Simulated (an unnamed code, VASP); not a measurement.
# BeH2 in VASP and in the unnamed code

```
Be H
1.0
     0.00000    1.97590    1.97590
     1.97590    0.00000    1.97590
     1.97590    1.97590    0.00000
Be H
1 2
Direct
  0.00000 0.00000 0.00000
  0.25000 0.25000 0.25000
  0.75000 0.75000 0.75000
```

Change from the starting cell: species swapped into the Rb2S type (Fm-3m, No. 225).

Alike in both runs: functional PBE; k mesh 6 × 6 × 6; occupations gaussian, width 0.1 eV; no spin polarisation.

The unnamed code relaxed the structure, and its values are those at the end. VASP's run is a single point on that final structure, the one shown.

|  | VASP | unnamed code |
| --- | --- | --- |
| version | VASP 6.6.1 | unnamed code |
| potentials or method | VASP PAW PBE potentials, release 64 (Be, H) | scalar-relativistic, plane waves, PAW |
| plane-wave cutoff (eV) | 600 | 420 |
| valence electrons in the cell | 4 | 4 |

|  | VASP | unnamed code | unnamed code less VASP |
| --- | --- | --- | --- |
| gap on the k mesh at the Fermi level (eV) | none | none | - |
| pressure (GPa) | -0.2 | -0.2 | 0.00 |

A gap of «none» marks a metal or a gap that the smearing closes.

The k mesh is coarse, so the values compare programs but aren't converged.

Time and hardware:

|  | VASP | unnamed code |
| --- | --- | --- |
| wall time | not given | 6.4 s |
| run on | 1 core | 1 thread |
| processor | Intel Xeon 8259CL | Intel Xeon at 2.5 GHz (Skylake/Cascade Lake) |
| launch command | `mpirun -np 1 vasp_std > vasp.out` | `dft run input.yaml --threads 1 --pin off --max-ram 2560MiB --backend cpu --events-out ev --progress --plain --runs-dir out` |

Each run was timed once on a shared host, so it is rough. The unnamed code's time covers its whole relaxation, of 6 steps. The unnamed code was a development build.
